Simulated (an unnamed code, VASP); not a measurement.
One calculation of Ru2Rh, two programs

```
Ru Rh
1.0
     0.00000    2.70451    2.70451
     2.70451    0.00000    2.70451
     2.70451    2.70451    0.00000
Ru Rh
2 1
Cartesian
  1.3523 1.3523 1.3523
  4.0568 4.0568 4.0568
  0.0000 0.0000 0.0000
```

Change from the starting cell: species swapped into the In2Pt type (Fm-3m, No. 225).

Alike in both runs: task relaxation of cell and atoms; functional PBE; k mesh 6 × 6 × 6; occupations gaussian, width 0.1 eV; no spin polarisation.

|  | VASP | unnamed code |
| --- | --- | --- |
| version | VASP 6.6.1 | unnamed code |
| potentials or method | VASP PAW PBE potentials, release 64 (Ru_pv, Rh_pv), cutoff 600 eV | scalar-relativistic, plane waves, PAW |
| valence electrons in the cell | 43 | 49 |

The unnamed code gave:

```
gap on the k mesh at the Fermi level, each at its own relaxed structure (eV) : none
relaxed volume (Å³/atom)                                                     : 16.59
relaxed cell length with the largest relative difference (Å)                 : 4.128
```

Task: What did VASP give for the same quantities?

Result: gap on the k mesh at the Fermi level, each at its own relaxed structure (eV): none; relaxed volume (Å³/atom): 16.57; relaxed cell length with the largest relative difference (Å): 4.127.

A gap of «none» marks a metal or a gap that the smearing closes. VASP's potentials hold 43 valence electrons a cell and the unnamed code's 49, so a difference there can come from the potentials and not from the codes.

Noted on VASP's run: the volume moved by over 15 %.

Cost of the runs:

- unnamed code: 20 s of wall time on 1 thread of an AMD EPYC (Zen 3), started by `dft run input.yaml --threads 1 --pin off --max-ram 2560MiB --backend cpu --events-out ev --progress --plain --runs-dir out`.

Each time is that of a single run on a host shared with other jobs, which can slow it. The unnamed code's time covers its whole relaxation, of 8 steps. The unnamed code was a development build.
